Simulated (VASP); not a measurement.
Runs of VASP 6.6.1 on PbS. The structure is that of space group Fm-3m (No. 225), or close to it. The cells are those of the table. 

```tsv
cell	gap on the mesh (eV)	pressure (GPa)
a = 4.138 Å, angles 60.0°, 2 atoms	(c)	7.6
a = 4.109 Å, angles 60.0°, 2 atoms	1.12	9.4
a = 4.166 Å, angles 60.0°, 2 atoms	1.30	6.0
a = 4.194 Å, angles 60.0°, 2 atoms	1.38	4.5
a = 4.222 Å, angles 60.0°, 2 atoms	(a)	(b)
```

Alike in all rows: task single point; level B3LYP; potentials or basis VASP PAW PBE potentials, release 64 (Pb_d, S); no spin polarisation; k mesh 4 × 4 × 4; cutoff (eV) 520; smearing fermi-dirac 0.05 eV.

**Question.** Estimate the missing entries.

**Answer.** (a) 1.45; (b) 3.1; (c) 1.22.

Caveats: all runs use coarse meshes; the PAW data sets were made with another functional, which shifts forces and pressure a little; spin-orbit coupling is left out, which moves the levels of the heavy elements.

A k mesh can miss the band edges, and the runs leave out spin-orbit coupling on Pb.

Run times: 5 timed runs behind this (B3LYP single point; inputs of 2 atoms) took 11 to 16 min of wall time each (median 12 min), on one MPI rank of AMD EPYC 7R13 (Zen 3). Launch command: `mpirun -np 1 vasp_std > vasp.out`. The hosts were shared with other jobs, which can slow a run.
